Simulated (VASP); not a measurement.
# Sb (I4/mmm) in VASP: further runs, part 2 of 3

VASP 6.6.1.

## Step 3: Electric field gradients, PBEsol (zz strain of +1 %)

INCAR

```
SYSTEM = Sb
PREC = Accurate
ENCUT = 400
EDIFF = 1E-8
ISMEAR = -1
SIGMA = 0.05
LREAL = .FALSE.
LASPH = .TRUE.
NELM = 120
ALGO = Normal
ISIF = 2
LWAVE = .FALSE.
LCHARG = .FALSE.
GGA = PS
LEFG = .TRUE.
NBANDS = 8
GGA_COMPAT = .FALSE.
```

KPOINTS

```
regular mesh
0
G
  19 19 19
  0 0 0
```

POSCAR

```
Sb
1.0
   -1.5050000000      1.5050000000      2.5048000000
    1.5050000000     -1.5050000000      2.5048000000
    1.5050000000      1.5050000000     -2.5048000000
Sb
1
Direct
    0.0000000000      0.0000000000      0.0000000000
```

Potentials or basis: VASP PAW PBE potentials, release 64 (Sb).

Started as:

```bash
> cat potpaw_PBE.64/Sb/POTCAR > POTCAR
> mpirun -np 1 vasp_std > vasp.out
```

OUTCAR:

```text
SYSTEM = Sb
   PREC = Accurate
   ENCUT = 400
   EDIFF = 1E-8
   ISMEAR = -1
   LREAL = .FALSE.
   LASPH = .TRUE.
   NELM = 120
   ISIF = 2
   GGA = PS

 ion  position               nearest neighbor table
   1  0.000  0.000  0.000-

  LATTYP: Found a body centered tetragonal cell.
 ALAT       =     3.0100000000
 C/A-ratio  =     1.6643189369

  Lattice vectors:

 A1 = (  -1.5050000000,   1.5050000000,   2.5048000000)
 A2 = (   1.5050000000,  -1.5050000000,   2.5048000000)
 A3 = (   1.5050000000,   1.5050000000,  -2.5048000000)

Analysis of symmetry for initial positions (statically):
=====================================================================
 Subroutine PRICEL returns:
 Original cell was already a primitive cell.

 Routine SETGRP: Setting up the symmetry group for a
 body centered tetragonal supercell.

 Subroutine GETGRP returns: Found 16 space group operations
 (whereof 16 operations were pure point group operations)
 out of a pool of 16 trial point group operations.

The static configuration has the point symmetry D_4h.

Analysis of symmetry for dynamics (positions and initial velocities):
=====================================================================
 Subroutine PRICEL returns:
 Original cell was already a primitive cell.

 Routine SETGRP: Setting up the symmetry group for a
 body centered tetragonal supercell.

 Subroutine GETGRP returns: Found 16 space group operations
 (whereof 16 operations were pure point group operations)
 out of a pool of 16 trial point group operations.

The dynamic configuration has the point symmetry D_4h.

 Subroutine INISYM returns: Found 16 space group operations
 (whereof 16 operations are pure point group operations),
 and found     1 'primitive' translations
[... 146 lines left out ...]
 Fermi energy:        10.8260529667

 k-point     1 :       0.0000    0.0000    0.0000
  band No.  band energies     occupation
      1      -3.6442      2.00000
      2      17.1226      0.00000
      3      17.4868      0.00000
      4      17.4868      0.00000
      5      20.9035      0.00000
      6      21.3000      0.00000
      7      21.9924      0.00000
      8      21.9924      0.00000
[... 243 lines left out ...]
 k-point    24 :      -0.2632    0.0526    0.0000
  band No.  band energies     occupation
      1      -2.1328      2.00000
      2      10.1459      2.00000
      3      14.5570      0.00000
      4      16.8774      0.00000
      5      18.9845      0.00000
      6      21.1550      0.00000
      7      22.7626      0.00000
      8      23.3420      0.00000

 [... further k-points ...]
[... 5 lines left out ...]
  --------------------------------------------------------------------------------------
  -------------------------------------------------------------------------------------
  Total        2.1167131      2.1167131      1.7888432      0.0000000     -0.0000000      0.0000000
  in kB      149.4398848    149.4398848    126.2922846      0.0000000     -0.0000000      0.0000000
  external PRESSURE =     141.7240180 kB  Pullay stress =       0.0000000 kB

 VOLUME and BASIS-vectors are now :
 -----------------------------------------------------------------------------
  energy-cutoff  :      400.00
  volume of cell :       22.69
      direct lattice vectors                 reciprocal lattice vectors
    -1.505000000  1.505000000  2.504800000     0.000000000  0.332225914  0.199616736
     1.505000000 -1.505000000  2.504800000     0.332225914  0.000000000  0.199616736
     1.505000000  1.505000000 -2.504800000     0.332225914  0.332225914  0.000000000

 POSITION                                       TOTAL-FORCE (eV/Angst)
 -----------------------------------------------------------------------------------
      0.00000      0.00000      0.00000         0.000000      0.000000      0.000000
 -----------------------------------------------------------------------------------
    total drift:                                0.000000     -0.000000     -0.000000

  FREE ENERGIE OF THE ION-ELECTRON SYSTEM (eV)
  ---------------------------------------------------
  free  energy   TOTEN  =        -4.1726492973 eV

  energy  without entropy=       -4.1678637260  energy(sigma->0) =       -4.17025651

 Electric field gradients (V/A^2)
---------------------------------------------------------------------
 ion       V_xx      V_yy      V_zz      V_xy      V_xz      V_yz
---------------------------------------------------------------------
   1     -20.409   -20.409    40.818    -0.000    -0.000    -0.000
---------------------------------------------------------------------

 Electric field gradients after diagonalization (V/A^2)
 (convention: |V_zz| > |V_xx| > |V_yy|)
----------------------------------------------------------------------
 ion       V_xx      V_yy      V_zz     asymmetry (V_yy - V_xx)/ V_zz
----------------------------------------------------------------------
   1     -20.409   -20.409    40.818       0.000
----------------------------------------------------------------------

           NMR quadrupolar parameters

 Cq : quadrupolar parameter    Cq=e*Q*V_zz/h
 eta: asymmetry parameters     (V_yy - V_xx)/ V_zz
 Q  : nuclear electric quadrupole moment in mb (millibarn)
----------------------------------------------------------------------
 ion       Cq(MHz)       eta       Q (mb)
----------------------------------------------------------------------
   1       0.099       0.000       1.000
----------------------------------------------------------------------
```

stdout:

```text
POSCAR found type information on POSCAR Sb
 POSCAR found :  1 types and       1 ions
 scaLAPACK will be used
 -----------------------------------------------------------------------------
|                                                                             |
|                                                                             |
|     You enforced a specific xc type in the INCAR file but a different       |
|     I HOPE YOU KNOW WHAT YOU ARE DOING!                                     |
|                                                                             |
 -----------------------------------------------------------------------------

 LDA part: xc-table for (Slater+PW92), standard interpolation
 POSCAR, INCAR and KPOINTS ok, starting setup
 FFT: planning ... GRIDC
 FFT: planning ... GRID_SOFT
 FFT: planning ... GRID
 WAVECAR not read
 entering main loop
ion   1
```

Wall time 82 s (1 thread of Intel Xeon 8259CL, shared host); peak memory 0.19 GiB.

What came out:

```yaml
Free_energy: -4.1726 eV
Pressure: 14.2 GPa
Band_gap_on_the_k_mesh: zero (an odd number of electrons rules out a gap without spin polarisation)
Largest_electric_field_gradient_by_atom: Sb +40.8 V/Å²
```

Levels at points of the mesh, in eV from the Fermi level:
| k point | band 1 | band 2 | band 3 | band 4 | band 5 | band 6 |
| --- | --- | --- | --- | --- | --- | --- |
| (0.00, 0.00, 0.00) | -14.47 | 6.30 | 6.66 | 6.66 | 10.08 | 10.47 |

Electric field gradients, principal values (V/Å²):
| atom | least | middle | greatest (by size) |
| --- | --- | --- | --- |
| 1 Sb | -20.409 | -20.409 | 40.818 |

Caveat: the cell differs from its parent crystal (zz strain of +1 %); the cell stands under pressure; without QUAD_EFG the Cq values of the log hold for a quadrupole moment of 1 mb, not for the nuclei; the PAW data sets were made with another functional, which shifts forces and pressure a little; spin-orbit coupling is left out, which moves the levels of the heavy elements; an odd number of electrons without spin polarisation forces a metal; a magnetic or distorted state may lie lower.

## Step 4: Electric field gradients, PBEsol (zz strain of +2 %)

INCAR

```
SYSTEM = Sb
PREC = Accurate ; ENCUT = 400
EDIFF = 1E-8 ; ISMEAR = -1
SIGMA = 0.05 ; LREAL = .False.
LASPH = .True. ; NELM = 120
ALGO = Normal ; ISIF = 2
LWAVE = .False. ; LCHARG = .False.
GGA = PS ; LEFG = .True.
NBANDS = 8 ; GGA_COMPAT = .False.
```

KPOINTS

```
regular mesh
0
Gamma
  19 19 19
  0 0 0
```

POSCAR

```
Sb
1.0
   -1.5050000000      1.5050000000      2.5296000000
    1.5050000000     -1.5050000000      2.5296000000
    1.5050000000      1.5050000000     -2.5296000000
Sb
1
Direct
    0.0000000000      0.0000000000      0.0000000000
```

Potentials or basis: VASP PAW PBE potentials, release 64 (Sb).

Started as:

```bash
> cat potpaw_PBE.64/Sb/POTCAR > POTCAR
> mpirun -np 1 vasp_std > vasp.out
```

OUTCAR:

```text
SYSTEM = Sb
   PREC = Accurate
   ENCUT = 400
   EDIFF = 1E-8
   ISMEAR = -1
   LREAL = .False.
   LASPH = .True.
   NELM = 120
   ISIF = 2
   GGA = PS

 ion  position               nearest neighbor table
   1  0.000  0.000  0.000-

  LATTYP: Found a body centered tetragonal cell.
 ALAT       =     3.0100000000
 C/A-ratio  =     1.6807973422

  Lattice vectors:

 A1 = (  -1.5050000000,   1.5050000000,   2.5296000000)
 A2 = (   1.5050000000,  -1.5050000000,   2.5296000000)
 A3 = (   1.5050000000,   1.5050000000,  -2.5296000000)

Analysis of symmetry for initial positions (statically):
=====================================================================
 Subroutine PRICEL returns:
 Original cell was already a primitive cell.

 Routine SETGRP: Setting up the symmetry group for a
 body centered tetragonal supercell.

 Subroutine GETGRP returns: Found 16 space group operations
 (whereof 16 operations were pure point group operations)
[... 444 lines left out ...]

 VOLUME and BASIS-vectors are now :
 -----------------------------------------------------------------------------
  energy-cutoff  :      400.00
  volume of cell :       22.92
      direct lattice vectors                 reciprocal lattice vectors
    -1.505000000  1.505000000  2.529600000     0.000000000  0.332225914  0.197659709
     1.505000000 -1.505000000  2.529600000     0.332225914  0.000000000  0.197659709
     1.505000000  1.505000000 -2.529600000     0.332225914  0.332225914  0.000000000

 POSITION                                       TOTAL-FORCE (eV/Angst)
 -----------------------------------------------------------------------------------
      0.00000      0.00000      0.00000        -0.000000     -0.000000      0.000000
 -----------------------------------------------------------------------------------
    total drift:                                0.000000     -0.000000     -0.000000

  FREE ENERGIE OF THE ION-ELECTRON SYSTEM (eV)
  ---------------------------------------------------
  free  energy   TOTEN  =        -4.1897019370 eV

  energy  without entropy=       -4.1846858509  energy(sigma->0) =       -4.18719389

 Electric field gradients (V/A^2)
---------------------------------------------------------------------
 ion       V_xx      V_yy      V_zz      V_xy      V_xz      V_yz
---------------------------------------------------------------------
   1     -20.099   -20.099    40.197    -0.000    -0.000    -0.000
---------------------------------------------------------------------

 Electric field gradients after diagonalization (V/A^2)
 (convention: |V_zz| > |V_xx| > |V_yy|)
----------------------------------------------------------------------
 ion       V_xx      V_yy      V_zz     asymmetry (V_yy - V_xx)/ V_zz
----------------------------------------------------------------------
   1     -20.099   -20.098    40.197       0.000
----------------------------------------------------------------------

           NMR quadrupolar parameters

 Cq : quadrupolar parameter    Cq=e*Q*V_zz/h
 eta: asymmetry parameters     (V_yy - V_xx)/ V_zz
 Q  : nuclear electric quadrupole moment in mb (millibarn)
----------------------------------------------------------------------
 ion       Cq(MHz)       eta       Q (mb)
----------------------------------------------------------------------
   1       0.097       0.000       1.000
----------------------------------------------------------------------
```

OSZICAR:

```text
N       E                     dE             d eps       ncg     rms          rms(c)
DAV:   1     0.310681836721E+01    0.31068E+01   -0.14591E+03  9008   0.324E+02
DAV:   2    -0.413203333666E+01   -0.72389E+01   -0.69285E+01 12296   0.480E+01
DAV:   3    -0.419839722760E+01   -0.66364E-01   -0.66189E-01 10736   0.520E+00
DAV:   4    -0.419858039245E+01   -0.18316E-03   -0.18316E-03 13544   0.316E-01
DAV:   5    -0.419858072841E+01   -0.33596E-06   -0.33598E-06 11208   0.824E-03    0.232E+00
DAV:   6    -0.419301804754E+01    0.55627E-02   -0.10448E-03 11720   0.152E-01    0.137E+00
DAV:   7    -0.418971254503E+01    0.33055E-02   -0.23282E-03 10440   0.226E-01    0.297E-02
DAV:   8    -0.418970231326E+01    0.10232E-04   -0.54062E-05 12216   0.521E-02    0.781E-03
DAV:   9    -0.418970224889E+01    0.64362E-07   -0.77081E-07 12376   0.621E-03    0.376E-03
DAV:  10    -0.418970201295E+01    0.23595E-06   -0.30363E-08 11920   0.976E-04    0.648E-04
DAV:  11    -0.418970195372E+01    0.59226E-07   -0.16144E-09  7888   0.252E-04    0.629E-05
DAV:  12    -0.418970193693E+01    0.16797E-07   -0.98736E-11  5432   0.721E-05    0.793E-06
DAV:  13    -0.418970193700E+01   -0.72845E-10   -0.88033E-12  5088   0.237E-05
   1 F= -.41897019E+01 E0= -.41871939E+01  d E =-.501609E-02
```

It took 70 s on 1 thread of Intel Xeon 8259CL, shared host; peak memory 0.19 GiB.

Results:

| Quantity | Value |
| --- | --- |
| Free energy | -4.1897 eV |
| Pressure | 13.1 GPa |
| Band gap on the k mesh | zero (an odd number of electrons rules out a gap without spin polarisation) |
| Largest electric field gradient by atom | Sb +40.2 V/Å² |

Electric field gradients, principal values (V/Å²):
| atom | least | middle | greatest (by size) |
| --- | --- | --- | --- |
| 1 Sb | -20.098 | -20.099 | 40.197 |

Caveat: the cell differs from its parent crystal (zz strain of +2 %); the cell stands under pressure; without QUAD_EFG the Cq values of the log hold for a quadrupole moment of 1 mb, not for the nuclei; the PAW data sets were made with another functional, which shifts forces and pressure a little; spin-orbit coupling is left out, which moves the levels of the heavy elements; an odd number of electrons without spin polarisation forces a metal; a magnetic or distorted state may lie lower.

[end of part 2 of 3]
